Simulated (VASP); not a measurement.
# MgIr4C3 (I4/mmm) in VASP: single point with PBE

Aim: the single point of MgIr4C3 with PBE.

All numbers are computed with VASP 6.6.1; they aren't measurements. Logs are shortened: lines on timing, memory, paths and dates and some standing lists are left out, and cuts for length are marked.

## Step 1: The cell of the first run

The structure is tetragonal, space group I4/mmm (No. 139). Conventional cell: a = 6.553 Å, b = 6.553 Å, c = 5.992 Å, α = 90.00°, β = 90.00°, γ = 90.00°. Mg (site symmetry 4/mmm) has 10 C at 3.00 to 3.60 Å and 16 Ir at 3.52 to 3.59 Å within 3.9 Å. Ir (site symmetry m2m) has 3 C at 1.98 to 1.99 Å and 1 Ir at 2.58 Å within 2.6 Å. C (site symmetry -4m2) has 4 Ir at 1.98 Å within 2.6 Å. Within 2.6 Å of C (site symmetry 4/mmm) lie 4 Ir at 1.99 Å.

The cell was generated, and may not be a known phase.

## Step 2: Single point, PBE

INCAR reads:

```
  PREC = Accurate
  ENCUT = 600
  EDIFF = 1E-6
  ISMEAR = 0
  SIGMA = 0.2
  LREAL = False
  LASPH = True
  NELM = 120
  ALGO = Normal
  ISIF = 2
  LWAVE = False
  LCHARG = False
  GGA = PE
  NBANDS = 35
  GGA_COMPAT = False
```

KPOINTS reads:

```
regular mesh
0
Gamma
  4 4 4
```

POSCAR reads:

```
MgIr4C3
1.0
   -3.2762943531      3.2762943531      2.9958940079
    3.2762943531     -3.2762943531      2.9958940079
    3.2762943531      3.2762943531     -2.9958940079
Mg Ir C
1 4 3
Direct
    0.5000000000      0.5000000000      0.0000000000
    0.0000000000      0.6969959750      0.6969959750
    0.0000000000      0.3030040250      0.3030040250
    0.6969959750      0.0000000000      0.6969959750
    0.3030040250      0.0000000000      0.3030040250
    0.7500000000      0.2500000000      0.5000000000
    0.2500000000      0.7500000000      0.5000000000
    0.0000000000      0.0000000000      0.0000000000
```

Potentials or basis: VASP PAW PBE potentials, release 64 (Mg, Ir, C).

Command:

```
$ cat potpaw_PBE.64/Mg/POTCAR potpaw_PBE.64/Ir/POTCAR potpaw_PBE.64/C/POTCAR > POTCAR
$ mpirun -np 1 vasp_std > vasp.out
```

OUTCAR:

```text
PREC = Accurate
   ENCUT = 600
   EDIFF = 1E-6
   ISMEAR = 0
   LREAL = False
   LASPH = True
   NELM = 120
   ISIF = 2
   GGA = PE

 ion  position               nearest neighbor table
   1  0.500  0.500  0.000-   2 3.52   4 3.52   3 3.52   5 3.52   4 3.52   5 3.52   2 3.52   3 3.52

   2  0.000  0.697  0.697-   6 1.98   7 1.98   8 1.99   3 2.58   4 2.81   5 2.81   1 3.52   1 3.52

   3  0.000  0.303  0.303-   6 1.98   7 1.98   8 1.99   2 2.58   5 2.81   4 2.81   1 3.52   1 3.52

   4  0.697  0.000  0.697-   6 1.98   7 1.98   8 1.99   5 2.58   3 2.81   2 2.81   1 3.52   1 3.52

   5  0.303  0.000  0.303-   6 1.98   7 1.98   8 1.99   4 2.58   3 2.81   2 2.81   1 3.52   1 3.52

   6  0.750  0.250  0.500-   2 1.98   3 1.98   4 1.98   5 1.98
   7  0.250  0.750  0.500-   2 1.98   3 1.98   4 1.98   5 1.98
   8  0.000  0.000  0.000-   2 1.99   3 1.99   4 1.99   5 1.99

  LATTYP: Found a body centered tetragonal cell.
 ALAT       =     6.5525887062
 C/A-ratio  =     0.9144153989

  Lattice vectors:

 A1 = (  -3.2762943531,   3.2762943531,   2.9958940079)
 A2 = (   3.2762943531,  -3.2762943531,   2.9958940079)
 A3 = (   3.2762943531,   3.2762943531,  -2.9958940079)

Analysis of symmetry for initial positions (statically):
=====================================================================
 Subroutine PRICEL returns:
 Original cell was already a primitive cell.

 Routine SETGRP: Setting up the symmetry group for a
 body centered tetragonal supercell.

 Subroutine GETGRP returns: Found 16 space group operations
 (whereof 16 operations were pure point group operations)
 out of a pool of 16 trial point group operations.

The static configuration has the point symmetry D_4h.

Analysis of symmetry for dynamics (positions and initial velocities):
=====================================================================
 Subroutine PRICEL returns:
 Original cell was already a primitive cell.

 Routine SETGRP: Setting up the symmetry group for a
 body centered tetragonal supercell.

 Subroutine GETGRP returns: Found 16 space group operations
 (whereof 16 operations were pure point group operations)
 out of a pool of 16 trial point group operations.

The dynamic configuration has the point symmetry D_4h.

 Subroutine INISYM returns: Found 16 space group operations
 (whereof 16 operations are pure point group operations),
 and found     1 'primitive' translations

----------------------------------------------------------------------------------------

                                     Primitive cell

  volume of cell :     128.6330

  direct lattice vectors                    reciprocal lattice vectors
    -3.276294353  3.276294353  2.995894008     0.000000000  0.152611440  0.166895090
     3.276294353 -3.276294353  2.995894008     0.152611440  0.000000000  0.166895090
     3.276294353  3.276294353 -2.995894008     0.152611440  0.152611440  0.000000000

  length of vectors
     5.517571049  5.517571049  5.517571049     0.226150885  0.226150885  0.215825169

  position of ions in fractional coordinates (direct lattice)
     0.500000000  0.500000000  0.000000000
     0.000000000  0.696995975  0.696995975
     0.000000000  0.303004025  0.303004025
     0.696995975  0.000000000  0.696995975
     0.303004025  0.000000000  0.303004025
     0.750000000  0.250000000  0.500000000
     0.250000000  0.750000000  0.500000000
     0.000000000  0.000000000  0.000000000

  ion indices of the primitive-cell ions
   primitive index   ion index
                 1           1
                 2           2
                 3           3
                 4           4
                 5           5
                 6           6
                 7           7
                 8           8

----------------------------------------------------------------------------------------

 KPOINTS: regular mesh

Automatic generation of k-mesh.
 Grid dimensions read from file:
 generate k-points for:    4    4    4

 Generating k-lattice:

  Cartesian coordinates                     Fractional coordinates (reciprocal lattice)
     0.000000000  0.038152860  0.041723772     0.250000000  0.000000000  0.000000000
     0.038152860  0.000000000  0.041723772     0.000000000  0.250000000  0.000000000
     0.038152860  0.038152860  0.000000000     0.000000000  0.000000000  0.250000000

  Length of vectors
     0.056537721  0.056537721  0.053956292

  Shift w.r.t. Gamma in fractional coordinates (k-lattice)
     0.000000000  0.000000000  0.000000000

 Subroutine IBZKPT returns following result:
 ===========================================

 Found     13 irreducible k-points:

 Following reciprocal coordinates:
            Coordinates               Weight
  0.000000  0.000000  0.000000      1.000000
  0.250000 -0.000000  0.000000      8.000000
  0.500000 -0.000000  0.000000      4.000000
  0.250000  0.250000  0.000000      8.000000
  0.500000  0.250000  0.000000     16.000000
 -0.250000  0.250000  0.000000      4.000000
  0.500000  0.500000  0.000000      2.000000
  0.250000  0.250000  0.250000      2.000000
 -0.250000  0.250000  0.250000      4.000000
  0.500000  0.500000  0.250000      4.000000
 -0.250000  0.500000  0.250000      8.000000
 -0.250000 -0.250000  0.250000      2.000000
  0.500000  0.500000  0.500000      1.000000
   k-points           NKPTS =     13   k-points in BZ     NKDIM =     13   number of bands    NBANDS=     35
   number of dos      NEDOS =    301   number of ions     NIONS =      8
   total plane-waves  NPLWV = 110592
   dimension x,y,z NGX =    48 NGY =   48 NGZ =   48
   dimension x,y,z NGXF=    96 NGYF=   96 NGZF=   96
   ions per type =               1   4   3
   NGX,Y,Z   is equivalent  to a cutoff of  14.46, 14.46, 14.46 a.u.
   NGXF,Y,Z  is equivalent  to a cutoff of  28.93, 28.93, 28.93 a.u.
 SYSTEM =  unknown system
   PREC   = accura    normal or accurate (medium, high low for compatibility)
   ISTART =      0    job   : 0-new  1-cont  2-samecut
   ICHARG =      2    charge: 1-file 2-atom 10-const
   ISPIN  =      1    spin polarized calculation?
   LNONCOLLINEAR =      F non collinear calculations
   LSORBIT =      F    spin-orbit coupling
   LASPH  =      T    aspherical Exc in radial PAW
   ENCUT  =  600.0 eV  44.10 Ry    6.64 a.u.  11.02 11.02 11.02*2*pi/ulx,y,z
   NELM   =    120;   NELMIN=  2; NELMDL= -5     # of ELM steps
   EDIFF  = 0.1E-05   stopping-criterion for ELM
   LREAL  =      F    real-space projection
[... 7 lines left out ...]
   TEBEG  =    0.0;   TEEND  =   0.0 temperature during run
   PSTRESS=    0.0 pullay stress
   NELECT =      50.0000    total number of electrons
   NUPDOWN=      -1.0000    fix difference up-down
   EMIN   =  10.00;   EMAX   =-10.00  energy-range for DOS
   EFERMI =   0.00;   METHOD = LEGACY
   ISMEAR =     0;   SIGMA  =   0.20  broadening in eV -4-tet -1-fermi 0-gaus
   EFERMI_NEDOS =   21; number of points for ismear=-14 and -15
   IALGO  =     38    algorithm
   IMIX   =      4    mixing-type and parameters
     AMIX     =   0.40;   BMIX     =  1.00
     AMIX_MAG =   1.60;   BMIX_MAG =  1.00
  volume/ion in A,a.u.               =      16.08       108.51
  Fermi-wavevector in a.u.,A,eV,Ry     =   1.194760  2.257769 19.421662  1.427452
  Thomas-Fermi vector in A             =   2.330742
   LORBIT       =      0    0 simple, 1 ext, 2 COOP (PROOUT), +10 PAW based schemes
   GGA     = PE    functional components
   LHFCALC =     F    Hartree Fock is set to
   AEXX    =    0.0000 exact exchange contribution
   IVDW    =     0    specifies the selected vdW correction
   LEPSILON=     F    determine dielectric tensor
   LRPA    =     F    only Hartree local field effects (RPA)
 non-spin polarized calculation
 Gauss-broadening in eV      SIGMA  =   0.20
  energy-cutoff  :      600.00
  volume of cell :      128.63
 maximum number of plane-waves:      4352
 NGX is ok and might be reduce to    48

 number of electron      49.9999999 magnetization

 Free energy of the ion-electron system (eV)
  ---------------------------------------------------
  ext. energy  EPLUGINS =         0.00000000
  ---------------------------------------------------
  free energy    TOTEN  =       -59.45826935 eV

  energy without entropy =      -59.40244453  energy(sigma->0) =      -59.43035694

 E-fermi :   5.4431     XC(G=0): -10.8355

 val. band max:        5.3641503746   @ k =   0.5000   0.2500   0.0000
 cond. band min:       5.4997869926   @ k =   0.5000   0.5000   0.5000
 fundamental gap:      0.1356366180
 Fermi energy:         5.4431317508

 k-point     1 :       0.0000    0.0000    0.0000
  band No.  band energies     occupation
      1      -8.6924      2.00000
      2      -6.7392      2.00000
      3      -5.9350      2.00000
      4      -2.3666      2.00000
      5      -2.1826      2.00000
      6      -1.6672      2.00000
[... 27 lines left out ...]
     34       9.3709      0.00000
     35       9.3709      0.00000

 k-point     2 :       0.2500   -0.0000    0.0000
  band No.  band energies     occupation
      1      -8.4062      2.00000
      2      -6.8625      2.00000
      3      -6.2031      2.00000
      4      -2.7982      2.00000
      5      -2.0898      2.00000
      6      -1.4657      2.00000
[... 27 lines left out ...]
     34       9.9066      0.00000
     35      10.2526      0.00000

 k-point     3 :       0.5000   -0.0000    0.0000
  band No.  band energies     occupation
      1      -7.9160      2.00000
      2      -7.2180      2.00000
      3      -6.4556      2.00000
      4      -3.1012      2.00000
      5      -1.5303      2.00000
      6      -1.1468      2.00000
[... 27 lines left out ...]
     34       9.9728      0.00000
     35      10.0505      0.00000

 k-point     4 :       0.2500    0.2500    0.0000
  band No.  band energies     occupation
      1      -7.9560      2.00000
      2      -7.1328      2.00000
      3      -6.4981      2.00000
      4      -2.6286      2.00000
      5      -2.5587      2.00000
      6      -1.0401      2.00000
[... 27 lines left out ...]
     34       9.9324      0.00000
     35      10.1640      0.00000

 k-point     5 :       0.5000    0.2500    0.0000
  band No.  band energies     occupation
      1      -7.8124      2.00000
      2      -7.0576      2.00000
      3      -6.6864      2.00000
      4      -3.1970      2.00000
      5      -2.2071      2.00000
      6      -1.2861      2.00000
[... 220 lines left out ...]
 k-point    11 :      -0.2500    0.5000    0.2500
  band No.  band energies     occupation
      1      -7.8218      2.00000
      2      -7.3022      2.00000
      3      -6.6476      2.00000
      4      -2.4088      2.00000
      5      -1.4322      2.00000
      6      -1.1686      2.00000
[... 27 lines left out ...]
     34      10.1579      0.00000
     35      10.2963      0.00000

 k-point    12 :      -0.2500   -0.2500    0.2500
  band No.  band energies     occupation
      1      -8.2887      2.00000
      2      -7.0523      2.00000
      3      -6.3132      2.00000
      4      -1.9131      2.00000
      5      -1.8084      2.00000
      6      -1.4107      2.00000
[... 27 lines left out ...]
     34       9.8599      0.00000
     35      10.2334      0.00000

 k-point    13 :       0.5000    0.5000    0.5000
  band No.  band energies     occupation
      1      -7.7275      2.00000
      2      -7.3513      2.00000
      3      -6.8426      2.00000
      4      -1.3229      2.00000
      5      -1.3079      2.00000
      6      -1.3079      2.00000
[... 27 lines left out ...]
     34      10.8379      0.00000
     35      10.8415      0.00000

------------------------ aborting loop because EDIFF is reached ----------------------------------------

  FORCE on cell =-STRESS in cart. coord.  units (eV):
  Direction    XX          YY          ZZ          XY          YZ          ZX
  --------------------------------------------------------------------------------------
  -------------------------------------------------------------------------------------
  Total        1.0644548      1.0644548      1.3065991      0.0000000      0.0000000     -0.0000000
  in kB       13.2582301     13.2582301     16.2742381      0.0000000      0.0000000     -0.0000000
  external PRESSURE =      14.2635661 kB  Pullay stress =       0.0000000 kB

 VOLUME and BASIS-vectors are now :
 -----------------------------------------------------------------------------
  energy-cutoff  :      600.00
  volume of cell :      128.63
      direct lattice vectors                 reciprocal lattice vectors
    -3.276294353  3.276294353  2.995894008     0.000000000  0.152611440  0.166895090
     3.276294353 -3.276294353  2.995894008     0.152611440  0.000000000  0.166895090
     3.276294353  3.276294353 -2.995894008     0.152611440  0.152611440  0.000000000

 POSITION                                       TOTAL-FORCE (eV/Angst)
 -----------------------------------------------------------------------------------
      0.00000      0.00000      2.99589         0.000000     -0.000000      0.000000
      4.56713      0.00000      0.00000         0.060181      0.000000     -0.000000
      1.98546      0.00000      0.00000        -0.060181      0.000000      0.000000
      0.00000      4.56713      0.00000         0.000000      0.060181     -0.000000
      0.00000      1.98546      0.00000         0.000000     -0.060181      0.000000
     -0.00000      3.27629      1.49795         0.000000     -0.000000     -0.000000
      3.27629     -0.00000      1.49795        -0.000000     -0.000000      0.000000
      0.00000      0.00000      0.00000         0.000000     -0.000000      0.000000
 -----------------------------------------------------------------------------------
    total drift:                                0.000000      0.000000     -0.000000

  FREE ENERGIE OF THE ION-ELECTRON SYSTEM (eV)
  ---------------------------------------------------
  free  energy   TOTEN  =       -59.4582693528 eV

  energy  without entropy=      -59.4024445332  energy(sigma->0) =      -59.43035694
```

Run time: 94 s. Hardware: 1 thread of Intel Xeon 8481C, shared host; peak memory 0.36 GiB.

Results:

| Quantity | Value |
| --- | --- |
| Free energy | -59.4583 eV |
| Pressure | 1.4 GPa |
| Largest force | 0.060 eV/Å |
| Band gap on the k mesh | zero (bands 25 and 26 overlap by 1.04 eV) |

Forces on the atoms (eV/Å):
```
Mg   0.000  0.000  0.000
Ir   0.060  0.000  0.000
Ir  -0.060  0.000  0.000
Ir   0.000  0.060  0.000
Ir   0.000 -0.060  0.000
C    0.000  0.000  0.000
C    0.000  0.000  0.000
C    0.000  0.000  0.000
```

Stress tensor (GPa, compression positive):
```
1.33 0.00 0.00
0.00 1.33 0.00
0.00 0.00 1.63
```

Caveat: spin-orbit coupling is left out, which moves the levels of the heavy elements.

The gap in the log of VASP goes by the Fermi energy; the results here count the filled bands.